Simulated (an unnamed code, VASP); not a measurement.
# Two plane-wave programs on MgCdN2

```
Mg Cd N
1.0
     3.55288    0.00000    0.00000
    -1.77644    3.07689    0.00000
     0.00000    0.00000    5.98383
Mg Cd N
1 1 2
Cartesian
  1.7764 1.0256 0.9182
  0.0000 0.0000 2.9919
  1.7764 1.0256 4.6209
  0.0000 2.0513 1.3629
```

Alike in both runs: task single point; functional PBE; k mesh 6 × 6 × 4; occupations gaussian, width 0.1 eV; no spin polarisation.

```csv
,VASP,unnamed code
version,VASP 6.6.1,unnamed code
potentials or method,"VASP PAW PBE potentials, release 64 (Mg, Cd, N), cutoff 600 eV","scalar-relativistic, plane waves, PAW"
valence electrons in the cell,24,40
```

```csv
,VASP,unnamed code,unnamed code less VASP
gap on the k mesh at the Fermi level (eV),none,none,-
pressure (GPa),-9.6,-9.5,+0.01
"traceless stress, the component that is largest in VASP (GPa)",-2.19,-2.22,-0.034
rms of the force components (eV/Å),0.871,0.878,+0.0071
```

Atom by atom the forces differ by 0.016 eV/Å (rms over components). A gap of «none» marks a metal or a gap that the smearing closes. VASP's potentials hold 24 valence electrons a cell and the unnamed code's 40, so a difference there can come from the potentials and not from the codes.

How long it took:

- unnamed code: 5.3 s of wall time on 1 thread (processor not recorded), started by `dft run input.yaml --threads 1 --pin off --max-ram 1331MiB --backend cpu --events-out ev --progress --plain --runs-dir out`.

Each time is that of a single run on a shared host, so it is rough. A time includes anything else that the run computed. The unnamed code was a development build.
